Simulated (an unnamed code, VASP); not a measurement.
TiO2: VASP beside the unnamed code

INCAR

```
SYSTEM = TiO2
  PREC = Accurate
  ENCUT = 600
  EDIFF = 1E-6
  ISMEAR = 0
  SIGMA = 0.05
  LREAL = .FALSE.
  LASPH = .TRUE.
  NELM = 200
  ALGO = Normal
  ISIF = 2
  LWAVE = .FALSE.
  LCHARG = .FALSE.
  LMAXMIX = 4
  LDAU = .TRUE.
  LDAUTYPE = 2
  LDAUL = 2 -1
  LDAUU = 4 0
  LDAUJ = 0 0
  LDAUPRINT = 1
  GGA = PE
  NBANDS = 33
  GGA_COMPAT = .FALSE.
```

KPOINTS

```
regular mesh
0
G
  8 8 8
  0 0 0
```

POSCAR

```
TiO2
1.0
   -1.8452000000      1.8452000000      4.7584500000
    1.8452000000     -1.8452000000      4.7584500000
    1.8452000000      1.8452000000     -4.7584500000
Ti O
2 4
Direct
    0.0000000000      0.0000000000      0.0000000000
    0.7500000000      0.2500000000      0.5000000000
    0.2052682436      0.2052682436      0.0000000000
    0.9552682436      0.4552682436      0.5000000000
    0.5447317564      0.0447317564      0.5000000000
    0.7947317564      0.7947317564      0.0000000000
```

Input for the unnamed code:

```yaml
crystal:
  lattice:
    - [-1.8452, 1.8452, 4.75845]
    - [1.8452, -1.8452, 4.75845]
    - [1.8452, 1.8452, -4.75845]
  atoms:
    - { symbol: Ti, position: [0.0, 0.0, 0.0] }
    - { symbol: Ti, position: [0.75, 0.25, 0.5] }
    - { symbol: O, position: [0.2052682436, 0.2052682436, 0.0] }
    - { symbol: O, position: [0.9552682436, 0.4552682436, 0.5] }
    - { symbol: O, position: [0.5447317564, 0.0447317564, 0.5] }
    - { symbol: O, position: [0.7947317564, 0.7947317564, 0.0] }
basis:
  ecutwfc: 520.0
kpoints:
  mp_grid: { grid: [8, 8, 8] }
hamiltonian:
  xc: pbe
  hubbard: { sites: [{ species: Ti, l: d, u_eff: 4.0 }] }
scf:
  occupations: { method: gaussian, width: 0.05 }
  lower_state_search: light
output:
  forces: true
  eigenvalues: true
  stress: true
```

Alike in both runs: task single point; functional PBE; k mesh 8 × 8 × 8; occupations gaussian, width 0.05 eV; no spin polarisation; Hubbard terms Ti d U = 4.0 eV.

|  | VASP | unnamed code |
| --- | --- | --- |
| version | VASP 6.6.1 | unnamed code |
| potentials or method | VASP PAW PBE potentials, release 64 (Ti_sv, O) | scalar-relativistic, plane waves, PAW |
| plane-wave cutoff (eV) | 600 | 520 |
| valence electrons in the cell | 48 | 48 |

```tsv
	VASP	unnamed code	unnamed code less VASP
gap on the k mesh at the Fermi level (eV)	2.97	2.93	-0.044
rms of the force components (eV/Å)	0.295	0.218	-0.0768
```

The programs project onto different local orbitals, so the same U acts differently, and such runs can settle in different states. Atom by atom the forces differ by 0.077 eV/Å (rms over components).

Cost of the runs:

|  | VASP | unnamed code |
| --- | --- | --- |
| wall time | not given | 19 s |
| run on | 1 core | 2 threads |
| processor | virtual AMD Turin | Intel Xeon at 2.5 GHz (Skylake/Cascade Lake) |
| launch command | `mpirun -np 1 vasp_std > vasp.out` | `dft run input.yaml --threads 2 --pin off --max-ram 4096MiB --backend cpu --events-out ev --progress --plain --runs-dir out` |

Each time is that of a single run on a shared host, so it is rough. A time includes anything else that the run computed. The unnamed code was a development build. These times show the scale of the cost.
